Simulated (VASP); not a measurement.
# Y (Fd-3m) in VASP: further runs, part 2 of 2

VASP 6.6.1.

### Step 3. Single point, PBE

This run uses another cell than the first one, of 44.64 Å³/atom.

File INCAR:

```
PREC = Accurate ; ENCUT = 520
EDIFF = 1E-6 ; ISMEAR = -1
SIGMA = 0.1 ; LREAL = False
LASPH = True ; NELM = 100
ALGO = Normal ; ISIF = 2
LWAVE = False ; LCHARG = False
GGA = PE ; NBANDS = 18
```

File KPOINTS:

```
Automatic mesh
0
Gamma
  11 11 11
```

File POSCAR:

```
Y
1.0
    0.0000000000      3.5472763089      3.5472763089
    3.5472763089      0.0000000000      3.5472763089
    3.5472763089      3.5472763089      0.0000000000
Y
2
Direct
   -0.1250000000     -0.1250000000     -0.1250000000
    0.1250000000      0.1250000000      0.1250000000
```

Potentials or basis: VASP PAW PBE potentials, release 64 (Y_sv).

The run is started by

```
$ cat potpaw_PBE.64/Y_sv/POTCAR > POTCAR
$ mpirun -np 1 vasp_std > vasp.out
```

OUTCAR:

```text
PREC = Accurate
   ENCUT = 520
   EDIFF = 1E-6
   ISMEAR = -1
   LREAL = False
   LASPH = True
   NELM = 100
   ISIF = 2
   GGA = PE

 ion  position               nearest neighbor table
   1  0.875  0.875  0.875-   2 3.07   2 3.07   2 3.07   2 3.07
   2  0.125  0.125  0.125-   1 3.07   1 3.07   1 3.07   1 3.07

  LATTYP: Found a face centered cubic cell.
 ALAT       =     7.0945526178

  Lattice vectors:

 A1 = (   0.0000000000,   3.5472763089,   3.5472763089)
 A2 = (   3.5472763089,   0.0000000000,   3.5472763089)
 A3 = (   3.5472763089,   3.5472763089,   0.0000000000)

Analysis of symmetry for initial positions (statically):
=====================================================================
 Subroutine PRICEL returns:
 Original cell was already a primitive cell.

 Routine SETGRP: Setting up the symmetry group for a
 face centered cubic supercell.

 Subroutine GETGRP returns: Found 48 space group operations
 (whereof 12 operations were pure point group operations)
 out of a pool of 48 trial point group operations.

The static configuration has the point symmetry D_3d.
 The point group associated with its full space group is O_h .

Analysis of symmetry for dynamics (positions and initial velocities):
=====================================================================
 Subroutine PRICEL returns:
 Original cell was already a primitive cell.

 Routine SETGRP: Setting up the symmetry group for a
 face centered cubic supercell.

 Subroutine GETGRP returns: Found 48 space group operations
 (whereof 12 operations were pure point group operations)
 out of a pool of 48 trial point group operations.

The dynamic configuration has the point symmetry D_3d.
 The point group associated with its full space group is O_h .

 Subroutine INISYM returns: Found 48 space group operations
 (whereof 12 operations are pure point group operations),
 and found     1 'primitive' translations

----------------------------------------------------------------------------------------

                                     Primitive cell

  volume of cell :      89.2720

  direct lattice vectors                    reciprocal lattice vectors
     0.000000000  3.547276309  3.547276309    -0.140953215  0.140953215  0.140953215
     3.547276309  0.000000000  3.547276309     0.140953215 -0.140953215  0.140953215
     3.547276309  3.547276309  0.000000000     0.140953215  0.140953215 -0.140953215

  length of vectors
     5.016606266  5.016606266  5.016606266     0.244138130  0.244138130  0.244138130

  position of ions in fractional coordinates (direct lattice)
     0.875000000  0.875000000  0.875000000
     0.125000000  0.125000000  0.125000000

  ion indices of the primitive-cell ions
   primitive index   ion index
                 1           1
                 2           2

----------------------------------------------------------------------------------------

 KPOINTS: Automatic mesh

Automatic generation of k-mesh.
 Grid dimensions read from file:
 generate k-points for:   11   11   11

 Generating k-lattice:

  Cartesian coordinates                     Fractional coordinates (reciprocal lattice)
    -0.012813929  0.012813929  0.012813929     0.090909091  0.000000000  0.000000000
     0.012813929 -0.012813929  0.012813929     0.000000000  0.090909091  0.000000000
     0.012813929  0.012813929 -0.012813929     0.000000000  0.000000000  0.090909091

  Length of vectors
     0.022194375  0.022194375  0.022194375

  Shift w.r.t. Gamma in fractional coordinates (k-lattice)
     0.000000000  0.000000000  0.000000000

 Subroutine IBZKPT returns following result:
 ===========================================

 Found     56 irreducible k-points:

 Following reciprocal coordinates:
            Coordinates               Weight
  0.000000  0.000000  0.000000      1.000000
  0.090909  0.000000  0.000000      8.000000
  0.181818  0.000000  0.000000      8.000000
  0.272727  0.000000  0.000000      8.000000
  0.363636  0.000000  0.000000      8.000000
  0.454545  0.000000  0.000000      8.000000
[... 16 lines left out ...]
 -0.272727  0.181818  0.000000     24.000000
 -0.181818  0.181818  0.000000     12.000000
 [... further k-points ...]
   k-points           NKPTS =     56   k-points in BZ     NKDIM =     56   number of bands    NBANDS=     18
   number of dos      NEDOS =    301   number of ions     NIONS =      2
   total plane-waves  NPLWV =  64000
   dimension x,y,z NGX =    40 NGY =   40 NGZ =   40
   dimension x,y,z NGXF=    80 NGYF=   80 NGZF=   80
   ions per type =               2
   NGX,Y,Z   is equivalent  to a cutoff of  13.26, 13.26, 13.26 a.u.
   NGXF,Y,Z  is equivalent  to a cutoff of  26.51, 26.51, 26.51 a.u.
 SYSTEM =  unknown system
   PREC   = accura    normal or accurate (medium, high low for compatibility)
   ISTART =      0    job   : 0-new  1-cont  2-samecut
   ICHARG =      2    charge: 1-file 2-atom 10-const
   ISPIN  =      1    spin polarized calculation?
   LNONCOLLINEAR =      F non collinear calculations
   LSORBIT =      F    spin-orbit coupling
   LASPH  =      T    aspherical Exc in radial PAW
   ENCUT  =  520.0 eV  38.22 Ry    6.18 a.u.   9.33  9.33  9.33*2*pi/ulx,y,z
   NELM   =    100;   NELMIN=  2; NELMDL= -5     # of ELM steps
   EDIFF  = 0.1E-05   stopping-criterion for ELM
   LREAL  =      F    real-space projection
   EDIFFG = 0.1E-04   stopping-criterion for IOM
   NSW    =      0    number of steps for IOM
   IBRION =     -1    ionic relax: 0-MD 1-quasi-New 2-CG
   NFREE  =      0    steps in history (QN), initial steepest desc. (CG)
   ISIF   =      2    stress and relaxation
   ISYM   =      2    0-nonsym 1-usesym 2-fastsym
   POTIM  = 0.5000    time-step for ionic-motion
   TEBEG  =    0.0;   TEEND  =   0.0 temperature during run
   PSTRESS=    0.0 pullay stress
   NELECT =      22.0000    total number of electrons
   NUPDOWN=      -1.0000    fix difference up-down
   EMIN   =  10.00;   EMAX   =-10.00  energy-range for DOS
   EFERMI =   0.00;   METHOD = LEGACY
   ISMEAR =    -1;   SIGMA  =   0.10  broadening in eV -4-tet -1-fermi 0-gaus
   EFERMI_NEDOS =   21; number of points for ismear=-14 and -15
   IALGO  =     38    algorithm
   IMIX   =      4    mixing-type and parameters
     AMIX     =   0.40;   BMIX     =  1.00
     AMIX_MAG =   1.60;   BMIX_MAG =  1.00
  volume/ion in A,a.u.               =      44.64       301.22
  Fermi-wavevector in a.u.,A,eV,Ry     =   1.026386  1.939588 14.333305  1.053468
  Thomas-Fermi vector in A             =   2.160276
   LORBIT       =      0    0 simple, 1 ext, 2 COOP (PROOUT), +10 PAW based schemes
   GGA     = PE    functional components
   LHFCALC =     F    Hartree Fock is set to
   AEXX    =    0.0000 exact exchange contribution
   IVDW    =     0    specifies the selected vdW correction
   LEPSILON=     F    determine dielectric tensor
   LRPA    =     F    only Hartree local field effects (RPA)
 non-spin polarized calculation
  energy-cutoff  :      520.00
  volume of cell :       89.27
 maximum number of plane-waves:      2426
 NGX is ok and might be reduce to    40

 number of electron      21.9999999 magnetization

 Free energy of the ion-electron system (eV)
  ---------------------------------------------------
  ext. energy  EPLUGINS =         0.00000000
  ---------------------------------------------------
  free energy    TOTEN  =        -8.97852045 eV

  energy without entropy =       -8.82680629  energy(sigma->0) =       -8.90266337

 E-fermi :   1.2763     XC(G=0):  -8.1032

 val. band max:        1.2752109424   @ k =   0.3636   0.2727   0.0000
 cond. band min:       1.2886581638   @ k =  -0.3636   0.4545   0.1818
 fundamental gap:      0.0134472215
 Fermi energy:         1.2763491154

 k-point     1 :       0.0000    0.0000    0.0000
  band No.  band energies     occupation
      1     -42.0523      2.00000
      2     -41.7979      2.00000
      3     -22.2328      2.00000
      4     -22.2328      2.00000
      5     -22.2328      2.00000
      6     -21.6698      2.00000
[... 10 lines left out ...]
     17       3.2300      0.00000
     18       6.1432      0.00000
[... 463 lines left out ...]
 k-point    24 :      -0.1818    0.1818    0.0000
  band No.  band energies     occupation
      1     -42.0156      2.00000
      2     -41.8356      2.00000
      3     -22.3106      2.00000
      4     -22.2698      2.00000
      5     -22.1923      2.00000
      6     -21.7155      2.00000
[... 10 lines left out ...]
     17       3.4312      0.00000
     18       5.2895      0.00000

 [... further k-points ...]

------------------------ aborting loop because EDIFF is reached ----------------------------------------

  FORCE on cell =-STRESS in cart. coord.  units (eV):
  Direction    XX          YY          ZZ          XY          YZ          ZX
  --------------------------------------------------------------------------------------
  -------------------------------------------------------------------------------------
  Total        0.0254788      0.0254788      0.0254788      0.0000000      0.0000000     -0.0000000
  in kB        0.4572722      0.4572722      0.4572722      0.0000000      0.0000000     -0.0000000
  external PRESSURE =       0.4572722 kB  Pullay stress =       0.0000000 kB

 VOLUME and BASIS-vectors are now :
 -----------------------------------------------------------------------------
  energy-cutoff  :      520.00
  volume of cell :       89.27
      direct lattice vectors                 reciprocal lattice vectors
     0.000000000  3.547276309  3.547276309    -0.140953215  0.140953215  0.140953215
     3.547276309  0.000000000  3.547276309     0.140953215 -0.140953215  0.140953215
     3.547276309  3.547276309  0.000000000     0.140953215  0.140953215 -0.140953215

 POSITION                                       TOTAL-FORCE (eV/Angst)
 -----------------------------------------------------------------------------------
      6.20773      6.20773      6.20773        -0.000000     -0.000000      0.000000
      0.88682      0.88682      0.88682         0.000000      0.000000     -0.000000
 -----------------------------------------------------------------------------------
    total drift:                                0.000000      0.000000     -0.000000

  FREE ENERGIE OF THE ION-ELECTRON SYSTEM (eV)
  ---------------------------------------------------
  free  energy   TOTEN  =        -8.9785204507 eV

  energy  without entropy=       -8.8268062949  energy(sigma->0) =       -8.90266337
```

OSZICAR:

```text
N       E                     dE             d eps       ncg     rms          rms(c)
DAV:   1     0.939937987317E+02    0.93994E+02   -0.11054E+04  2024   0.111E+03
DAV:   2    -0.770468724708E+00   -0.94764E+02   -0.93151E+02  2548   0.255E+02
DAV:   3    -0.903576839896E+01   -0.82653E+01   -0.78999E+01  3698   0.420E+01
DAV:   4    -0.931222574725E+01   -0.27646E+00   -0.27484E+00  2532   0.836E+00
DAV:   5    -0.932074430738E+01   -0.85186E-02   -0.85096E-02  2824   0.121E+00    0.168E+01
DAV:   6    -0.897991902386E+01    0.34083E+00   -0.75939E-01  2146   0.370E+00    0.994E+00
DAV:   7    -0.898387596614E+01   -0.39569E-02   -0.76943E-01  3030   0.347E+00    0.165E+00
DAV:   8    -0.897980592564E+01    0.40700E-02   -0.14807E-01  2264   0.188E+00    0.486E-01
DAV:   9    -0.897889004291E+01    0.91588E-03   -0.13635E-02  2188   0.558E-01    0.227E-01
DAV:  10    -0.897851371363E+01    0.37633E-03   -0.19926E-03  2852   0.270E-01    0.395E-02
DAV:  11    -0.897851904004E+01   -0.53264E-05   -0.10945E-04  2974   0.545E-02    0.314E-02
DAV:  12    -0.897852456660E+01   -0.55266E-05   -0.13725E-05  2288   0.282E-02    0.471E-02
DAV:  13    -0.897852020785E+01    0.43588E-05   -0.10238E-05  2510   0.206E-02    0.260E-03
DAV:  14    -0.897852045066E+01   -0.24281E-06   -0.60143E-07  1290   0.386E-03
   1 F= -.89785205E+01 E0= -.89026634E+01  d E =-.151714E+00
```

It took 1.8 min on 1 thread of Intel Xeon 8481C, shared host; peak memory 0.29 GiB.

Results:

- Free energy: -8.9785 eV
- Pressure: 0.0 GPa
- Band gap on the k mesh: zero (bands 11 and 12 overlap by 0.56 eV)

### Step 4. Single point, PBE (44.64 Å³/atom)

This run uses another cell than the first one, of 44.64 Å³/atom.

File INCAR:

```
SYSTEM = Y
  ALGO = Normal
  EDIFF = 1E-7
  ENCUT = 520
  GGA = PE
  ISIF = 2
  ISMEAR = -1
  LASPH = .True.
  LCHARG = .True.
  LELF = .True.
  LREAL = .False.
  LVHAR = .True.
  LWAVE = .False.
  NBANDS = 18
  NELM = 100
  PREC = Accurate
  SIGMA = 0.1
```

File KPOINTS:

```
k-points
0
Gamma
  11 11 11
  0 0 0
```

POSCAR is that of step 3.

The run is started by

```
$ cat potpaw_PBE.64/Y_sv/POTCAR > POTCAR
$ mpirun -np 1 vasp_std > vasp.out
```

Run time: 2 min. Hardware: 1 thread of Intel Xeon 8481C, shared host; peak memory 0.29 GiB.

Results (log left out):

- Free energy: -8.9785 eV
- Pressure: 0.0 GPa
- Band gap on the k mesh: zero (bands 11 and 12 overlap by 0.56 eV)

Levels at points of the mesh, in eV from the Fermi level:
| k point | band 8 | band 9 | band 10 | band 11 | band 12 | band 13 | band 14 | band 15 |
| --- | --- | --- | --- | --- | --- | --- | --- | --- |
| (0.00, 0.00, 0.00) | -22.95 | -3.63 | -0.01 | -0.01 | 0.44 | 0.44 | 0.44 | 1.95 |

### Step 5. Single point, PBE (23.21 Å³/atom)

This run uses another cell than the first one, of 23.21 Å³/atom.

File INCAR:

```
SYSTEM = Y
PREC = Accurate
ENCUT = 520
EDIFF = 1E-6
ISMEAR = -1
SIGMA = 0.1
LREAL = .FALSE.
LASPH = .TRUE.
NELM = 60
ALGO = Normal
ISIF = 2
LWAVE = .FALSE.
LCHARG = .TRUE.
GGA = PE
LELF = .TRUE.
LVHAR = .TRUE.
NBANDS = 18
```

File KPOINTS:

```
regular mesh
0
G
  11 11 11
  0 0 0
```

File POSCAR:

```
Y
1.0
    0.0000000000      2.8525250456      2.8525250456
    2.8525250456      0.0000000000      2.8525250456
    2.8525250456      2.8525250456      0.0000000000
Y
2
Direct
   -0.1250000000     -0.1250000000     -0.1250000000
    0.1250000000      0.1250000000      0.1250000000
```

The run is started by

```
$ cat potpaw_PBE.64/Y_sv/POTCAR > POTCAR
$ mpirun -np 1 vasp_std > vasp.out
```

It took 19 s on 1 thread of Intel Xeon 8481C, shared host; peak memory 0.21 GiB.

It converged, with:

```yaml
Free_energy: -7.5357 eV
Pressure: 20.6 GPa
Band_gap_on_the_k_mesh: zero (bands 11 and 12 overlap by 1.35 eV)
```

Levels at points of the mesh, in eV from the Fermi level:
```tsv
k point	band 7	band 8	band 9	band 10	band 11	band 12	band 13	band 14	band 15	band 16
(0.00, 0.00, 0.00)	-21.87	-21.87	-4.32	-1.29	-1.29	0.86	0.86	0.86	3.84	3.84
```

Caveat: the cell stands under pressure.

### Step 6. Single point, PBE (26.78 Å³/atom)

This run uses another cell than the first one, of 26.78 Å³/atom.

File INCAR:

```
SYSTEM = Y
ALGO = Normal ; EDIFF = 1E-6
ENCUT = 520 ; GGA = PE
ISIF = 2 ; ISMEAR = -1
LASPH = .True. ; LCHARG = .True.
LELF = .True. ; LREAL = .False.
LVHAR = .True. ; LWAVE = .False.
NBANDS = 18 ; NELM = 60
PREC = Accurate ; SIGMA = 0.1
```

File KPOINTS:

```
k-points
0
Gamma
  11 11 11
  0 0 0
```

File POSCAR:

```
Y
1.0
    0.0000000000      2.9918887118      2.9918887118
    2.9918887118      0.0000000000      2.9918887118
    2.9918887118      2.9918887118      0.0000000000
Y
2
Direct
   -0.1250000000     -0.1250000000     -0.1250000000
    0.1250000000      0.1250000000      0.1250000000
```

Potentials or basis: VASP PAW PBE potentials, release 64 (Y_sv).

The run is started by

```
$ cat potpaw_PBE.64/Y_sv/POTCAR > POTCAR
$ mpirun -np 1 vasp_std > vasp.out
```

It took 32 s on 1 thread of Intel Xeon 8481C, shared host; peak memory 0.21 GiB.

Results (log left out):

* Free energy: -8.1875 eV
* Pressure: 10.2 GPa
* Band gap on the k mesh: zero (bands 11 and 12 overlap by 1.27 eV)

Levels at points of the mesh, in eV from the Fermi level:
```tsv
k point	band 9	band 10	band 11	band 12	band 13	band 14
(0.00, 0.00, 0.00)	-4.13	-0.87	-0.87	0.79	0.79	0.79
```

Caveat: the cell stands under pressure.

### Step 7. The runs side by side

```csv
cell,gap on the mesh (eV),pressure (GPa)
"a = 4.879 Å, angles 60.0°, 2 atoms",none,0.9
"a = 5.017 Å, angles 60.0°, 2 atoms",none,0.0
"a = 4.034 Å, angles 60.0°, 2 atoms",none,20.6
"a = 4.231 Å, angles 60.0°, 2 atoms",none,10.2
```

Alike in all rows: task single point; level PBE; potentials or basis VASP PAW PBE potentials, release 64 (Y_sv); no spin polarisation; k mesh 11 × 11 × 11; cutoff (eV) 520; smearing fermi-dirac 0.1 eV.

Caveats: the cell stands under pressure (at least some runs).

Absolute energies hang on the potentials; compare differences alone.

The gap in the log of VASP goes by the Fermi energy; the results here count the filled bands.